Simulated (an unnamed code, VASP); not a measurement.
**One calculation of Au, two programs**

```
CELL_PARAMETERS angstrom
0.00000 2.02296 2.02296
2.02296 0.00000 2.02296
2.02296 2.02296 0.00000
ATOMIC_POSITIONS crystal
Au 0.00000 0.00000 0.00000
```

Alike in both runs: task single point; functional LDA; k mesh 13 × 13 × 13; occupations methfessel-paxton of order 1, width 0.3 eV; no spin polarisation.

|  | VASP | unnamed code |
| --- | --- | --- |
| version | VASP 6.6.1 | unnamed code |
| potentials or method | VASP PAW LDA potentials, release 64 (Au), cutoff 520 eV | plane waves (420 eV) with PAW, scalar-relativistic |
| valence electrons in the cell | 11 | 19 |

```csv
,VASP,unnamed code,unnamed code less VASP
pressure (GPa),0.4,-0.1,-0.51
```

LDA's correlation is that of Perdew and Zunger in VASP and of Perdew and Wang (1992) in the unnamed code. VASP's potentials hold 11 valence electrons a cell and the unnamed code's 19, so a difference there can come from the potentials and not from the codes.

Spin-orbit coupling is off throughout.

How long it took:

- unnamed code: 0.98 s of wall time on 2 threads of an Arm Neoverse V1, started by `dft run input.yaml --threads 2 --pin off --max-ram 5120MiB --backend cpu --events-out ev --progress --plain --runs-dir out`.

Each time is that of a single run on a shared host, so it is rough. A time includes anything else that the run computed. The unnamed code was a development build.
